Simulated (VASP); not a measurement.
# Be (Pm-3m) in VASP: single point with revPBE

Aim: the single point of Be with revPBE.

All numbers are computed with VASP 6.6.1; they aren't measurements. Logs are shortened: lines on timing, memory, paths and dates and some standing lists are left out, and cuts for length are marked.

## (1) The cell of the first run

It takes space group Pm-3m (No. 221, cubic). The conventional cell has a = 2.189 Å, b = 2.189 Å, c = 2.189 Å, α = 90.00°, β = 90.00°, γ = 90.00°. Within 2.9 Å of Be (site symmetry m-3m) lie 6 Be at 2.19 Å.

This isn't the form of Be at room conditions, which is hcp.

## (2) Single point, revPBE

Contents of INCAR:

```
SYSTEM = Be
  PREC = Accurate
  ENCUT = 600
  EDIFF = 1E-6
  ISMEAR = -1
  SIGMA = 0.1
  LREAL = .FALSE.
  LASPH = .TRUE.
  NELM = 120
  ALGO = Normal
  ISIF = 2
  LWAVE = .FALSE.
  LCHARG = .FALSE.
  GGA = RE
  NBANDS = 7
  GGA_COMPAT = .FALSE.
```

Contents of KPOINTS:

```
regular mesh
0
G
  15 15 15
  0 0 0
```

Contents of POSCAR:

```
Be
1.0
    2.1890834498      0.0000000000      0.0000000000
    0.0000000000      2.1890834498      0.0000000000
    0.0000000000      0.0000000000      2.1890834498
Be
1
Direct
    0.0000000000      0.0000000000      0.0000000000
```

Potentials or basis: VASP PAW PBE potentials, release 64 (Be).

Launch:

```sh
cat potpaw_PBE.64/Be/POTCAR > POTCAR
mpirun -np 1 vasp_std > vasp.out
```

OUTCAR:

```text
SYSTEM = Be
   PREC = Accurate
   ENCUT = 600
   EDIFF = 1E-6
   ISMEAR = -1
   LREAL = .FALSE.
   LASPH = .TRUE.
   NELM = 120
   ISIF = 2
   GGA = RE

 ion  position               nearest neighbor table
   1  0.000  0.000  0.000-

  LATTYP: Found a simple cubic cell.
 ALAT       =     2.1890834498

  Lattice vectors:

 A1 = (   2.1890834498,   0.0000000000,   0.0000000000)
 A2 = (   0.0000000000,   2.1890834498,   0.0000000000)
 A3 = (   0.0000000000,   0.0000000000,   2.1890834498)

Analysis of symmetry for initial positions (statically):
=====================================================================
 Subroutine PRICEL returns:
 Original cell was already a primitive cell.

 Routine SETGRP: Setting up the symmetry group for a
 simple cubic supercell.

 Subroutine GETGRP returns: Found 48 space group operations
 (whereof 48 operations were pure point group operations)
 out of a pool of 48 trial point group operations.

The static configuration has the point symmetry O_h .

Analysis of symmetry for dynamics (positions and initial velocities):
=====================================================================
 Subroutine PRICEL returns:
 Original cell was already a primitive cell.

 Routine SETGRP: Setting up the symmetry group for a
 simple cubic supercell.

 Subroutine GETGRP returns: Found 48 space group operations
 (whereof 48 operations were pure point group operations)
 out of a pool of 48 trial point group operations.

The dynamic configuration has the point symmetry O_h .

 Subroutine INISYM returns: Found 48 space group operations
 (whereof 48 operations are pure point group operations),
 and found     1 'primitive' translations

----------------------------------------------------------------------------------------

                                     Primitive cell

  volume of cell :      10.4903

  direct lattice vectors                    reciprocal lattice vectors
     2.189083450  0.000000000  0.000000000     0.456812188  0.000000000  0.000000000
     0.000000000  2.189083450  0.000000000     0.000000000  0.456812188  0.000000000
     0.000000000  0.000000000  2.189083450     0.000000000  0.000000000  0.456812188

  length of vectors
     2.189083450  2.189083450  2.189083450     0.456812188  0.456812188  0.456812188

  position of ions in fractional coordinates (direct lattice)
     0.000000000  0.000000000  0.000000000

  ion indices of the primitive-cell ions
   primitive index   ion index
                 1           1

----------------------------------------------------------------------------------------

 KPOINTS: regular mesh

Automatic generation of k-mesh.
 Grid dimensions read from file:
 generate k-points for:   15   15   15

 Generating k-lattice:

  Cartesian coordinates                     Fractional coordinates (reciprocal lattice)
     0.030454146  0.000000000  0.000000000     0.066666667  0.000000000  0.000000000
     0.000000000  0.030454146  0.000000000     0.000000000  0.066666667  0.000000000
     0.000000000  0.000000000  0.030454146     0.000000000  0.000000000  0.066666667

  Length of vectors
     0.030454146  0.030454146  0.030454146

  Shift w.r.t. Gamma in fractional coordinates (k-lattice)
     0.000000000  0.000000000  0.000000000

 Subroutine IBZKPT returns following result:
 ===========================================

 Found    120 irreducible k-points:

 Following reciprocal coordinates:
            Coordinates               Weight
  0.000000  0.000000  0.000000      1.000000
  0.066667  0.000000  0.000000      6.000000
  0.133333  0.000000  0.000000      6.000000
  0.200000  0.000000  0.000000      6.000000
  0.266667  0.000000  0.000000      6.000000
  0.333333  0.000000  0.000000      6.000000
[... 16 lines left out ...]
  0.266667  0.200000  0.000000     24.000000
  0.333333  0.200000  0.000000     24.000000
 [... further k-points ...]
   k-points           NKPTS =    120   k-points in BZ     NKDIM =    120   number of bands    NBANDS=      7
   number of dos      NEDOS =    301   number of ions     NIONS =      1
   total plane-waves  NPLWV =   5832
   dimension x,y,z NGX =    18 NGY =   18 NGZ =   18
   dimension x,y,z NGXF=    36 NGYF=   36 NGZF=   36
   ions per type =               1
   NGX,Y,Z   is equivalent  to a cutoff of  13.67, 13.67, 13.67 a.u.
   NGXF,Y,Z  is equivalent  to a cutoff of  27.34, 27.34, 27.34 a.u.
 SYSTEM =  Be
   PREC   = accura    normal or accurate (medium, high low for compatibility)
   ISTART =      0    job   : 0-new  1-cont  2-samecut
   ICHARG =      2    charge: 1-file 2-atom 10-const
   ISPIN  =      1    spin polarized calculation?
   LNONCOLLINEAR =      F non collinear calculations
   LSORBIT =      F    spin-orbit coupling
   LASPH  =      T    aspherical Exc in radial PAW
   ENCUT  =  600.0 eV  44.10 Ry    6.64 a.u.   4.37  4.37  4.37*2*pi/ulx,y,z
   NELM   =    120;   NELMIN=  2; NELMDL= -5     # of ELM steps
   EDIFF  = 0.1E-05   stopping-criterion for ELM
   LREAL  =      F    real-space projection
   EDIFFG = 0.1E-04   stopping-criterion for IOM
   NSW    =      0    number of steps for IOM
   IBRION =     -1    ionic relax: 0-MD 1-quasi-New 2-CG
   NFREE  =      0    steps in history (QN), initial steepest desc. (CG)
   ISIF   =      2    stress and relaxation
   ISYM   =      2    0-nonsym 1-usesym 2-fastsym
   POTIM  = 0.5000    time-step for ionic-motion
   TEBEG  =    0.0;   TEEND  =   0.0 temperature during run
   PSTRESS=    0.0 pullay stress
   NELECT =       2.0000    total number of electrons
   NUPDOWN=      -1.0000    fix difference up-down
   EMIN   =  10.00;   EMAX   =-10.00  energy-range for DOS
   EFERMI =   0.00;   METHOD = LEGACY
   ISMEAR =    -1;   SIGMA  =   0.10  broadening in eV -4-tet -1-fermi 0-gaus
   EFERMI_NEDOS =   21; number of points for ismear=-14 and -15
   IALGO  =     38    algorithm
   IMIX   =      4    mixing-type and parameters
     AMIX     =   0.40;   BMIX     =  1.00
     AMIX_MAG =   1.60;   BMIX_MAG =  1.00
  volume/ion in A,a.u.               =      10.49        70.79
  Fermi-wavevector in a.u.,A,eV,Ry     =   0.942228  1.780552 12.079156  0.887793
  Thomas-Fermi vector in A             =   2.069816
   LORBIT       =      0    0 simple, 1 ext, 2 COOP (PROOUT), +10 PAW based schemes
   GGA     = RE    functional components
   LHFCALC =     F    Hartree Fock is set to
   AEXX    =    0.0000 exact exchange contribution
   IVDW    =     0    specifies the selected vdW correction
   LEPSILON=     F    determine dielectric tensor
   LRPA    =     F    only Hartree local field effects (RPA)
 non-spin polarized calculation
  energy-cutoff  :      600.00
  volume of cell :       10.49
 maximum number of plane-waves:       365
 NGX is ok and might be reduce to    18

 number of electron       2.0000000 magnetization

 Free energy of the ion-electron system (eV)
  ---------------------------------------------------
  ext. energy  EPLUGINS =         0.00000000
  ---------------------------------------------------
  free energy    TOTEN  =        -2.58272443 eV

  energy without entropy =       -2.56955805  energy(sigma->0) =       -2.57614124

 E-fermi :   4.7199     XC(G=0):  -9.6942

 val. band max:        4.7033340238   @ k =   0.4000   0.0667   0.0000
 cond. band min:       4.7857307509   @ k =   0.4000   0.0667   0.0667
 fundamental gap:      0.0823967271
 Fermi energy:         4.7198568214

 k-point     1 :       0.0000    0.0000    0.0000
  band No.  band energies     occupation
      1      -4.9030      2.00000
      2      18.1241      0.00000
      3      18.1241      0.00000
      4      18.1241      0.00000
      5      23.5776      0.00000
      6      23.5776      0.00000
      7      32.1564      0.00000

 k-point     2 :       0.0667    0.0000    0.0000
  band No.  band energies     occupation
      1      -4.7934      2.00000
      2      16.6361      0.00000
      3      18.2326      0.00000
      4      18.2326      0.00000
      5      23.7107      0.00000
      6      25.2034      0.00000
      7      32.0881      0.00000

 k-point     3 :       0.1333    0.0000    0.0000
  band No.  band energies     occupation
      1      -4.4653      2.00000
      2      14.0309      0.00000
      3      18.5530      0.00000
      4      18.5530      0.00000
      5      24.1086      0.00000
      6      28.0759      0.00000
      7      32.0221      0.00000

 k-point     4 :       0.2000    0.0000    0.0000
  band No.  band energies     occupation
      1      -3.9209      2.00000
      2      11.3817      0.00000
      3      19.0683      0.00000
      4      19.0683      0.00000
      5      24.7665      0.00000
      6      30.0134      0.00000
      7      33.0249      0.00000

 k-point     5 :       0.2667    0.0000    0.0000
  band No.  band energies     occupation
      1      -3.1657      2.00000
      2       8.8881      0.00000
      3      19.7424      0.00000
      4      19.7424      0.00000
      5      25.6724      0.00000
      6      30.0365      0.00000
      7      35.7273      0.00000

 k-point     6 :       0.3333    0.0000    0.0000
  band No.  band energies     occupation
      1      -2.2130      2.00000
      2       6.6145      0.00000
      3      20.5053      0.00000
      4      20.5053      0.00000
      5      26.7970      0.00000
      6      29.6621      0.00000
      7      35.5020      0.00000

 k-point     7 :       0.4000    0.0000    0.0000
  band No.  band energies     occupation
      1      -1.1068      2.00000
      2       4.6224      1.45221
      3      21.2254      0.00000
      4      21.2254      0.00000
      5      28.0529      0.00000
      6      29.3245      0.00000
      7      33.7503      0.00000
[... 121 lines left out ...]
 k-point    20 :       0.4000    0.1333    0.0000
  band No.  band energies     occupation
      1      -0.6400      2.00000
      2       4.9400      0.19917
      3      18.2349      0.00000
      4      21.6167      0.00000
      5      25.2260      0.00000
      6      30.8112      0.00000
      7      33.9231      0.00000

 k-point    21 :       0.4667    0.1333    0.0000
  band No.  band energies     occupation
      1       0.4357      2.00000
      2       3.4377      1.99999
      3      18.9568      0.00000
      4      22.0718      0.00000
      5      24.2154      0.00000
      6      31.8081      0.00000
      7      32.9359      0.00000

 k-point    22 :       0.2000    0.2000    0.0000
  band No.  band energies     occupation
      1      -2.9271      2.00000
      2      10.8024      0.00000
      3      14.4658      0.00000
      4      19.9934      0.00000
      5      27.7352      0.00000
      6      29.9351      0.00000
      7      34.9233      0.00000

 k-point    23 :       0.2667    0.2000    0.0000
  band No.  band energies     occupation
      1      -2.1628      2.00000
      2       9.1699      0.00000
      3      14.4477      0.00000
      4      20.6506      0.00000
      5      26.0385      0.00000
      6      30.5906      0.00000
      7      36.9337      0.00000

 k-point    24 :       0.3333    0.2000    0.0000
  band No.  band energies     occupation
      1      -1.1968      2.00000
      2       7.1943      0.00000
      3      15.1407      0.00000
      4      21.3899      0.00000
      5      24.0908      0.00000
      6      31.3485      0.00000
      7      36.5316      0.00000

 [... further k-points ...]

------------------------ aborting loop because EDIFF is reached ----------------------------------------

  FORCE on cell =-STRESS in cart. coord.  units (eV):
  Direction    XX          YY          ZZ          XY          YZ          ZX
  --------------------------------------------------------------------------------------
  -------------------------------------------------------------------------------------
  Total       -0.0002094     -0.0002094     -0.0002094     -0.0000000      0.0000000     -0.0000000
  in kB       -0.0319824     -0.0319824     -0.0319824     -0.0000000      0.0000000     -0.0000000
  external PRESSURE =      -0.0319824 kB  Pullay stress =       0.0000000 kB

 VOLUME and BASIS-vectors are now :
 -----------------------------------------------------------------------------
  energy-cutoff  :      600.00
  volume of cell :       10.49
      direct lattice vectors                 reciprocal lattice vectors
     2.189083450  0.000000000  0.000000000     0.456812188  0.000000000  0.000000000
     0.000000000  2.189083450  0.000000000     0.000000000  0.456812188  0.000000000
     0.000000000  0.000000000  2.189083450     0.000000000  0.000000000  0.456812188

 POSITION                                       TOTAL-FORCE (eV/Angst)
 -----------------------------------------------------------------------------------
      0.00000      0.00000      0.00000         0.000000      0.000000      0.000000
 -----------------------------------------------------------------------------------
    total drift:                               -0.000000     -0.000000     -0.000000

  FREE ENERGIE OF THE ION-ELECTRON SYSTEM (eV)
  ---------------------------------------------------
  free  energy   TOTEN  =        -2.5827244282 eV

  energy  without entropy=       -2.5695580533  energy(sigma->0) =       -2.57614124
```

Wall time 6 s (1 thread of Intel Xeon 8481C, shared host); peak memory 0.12 GiB.

What came out:

| Quantity | Value |
| --- | --- |
| Free energy | -2.5827 eV |
| Pressure | 0.0 GPa |
| Band gap on the k mesh | zero (bands 1 and 2 overlap by 6.43 eV) |

Caveat: the PAW data sets were made with another functional, which shifts forces and pressure a little.

The gap in the log of VASP goes by the Fermi energy; the results here count the filled bands.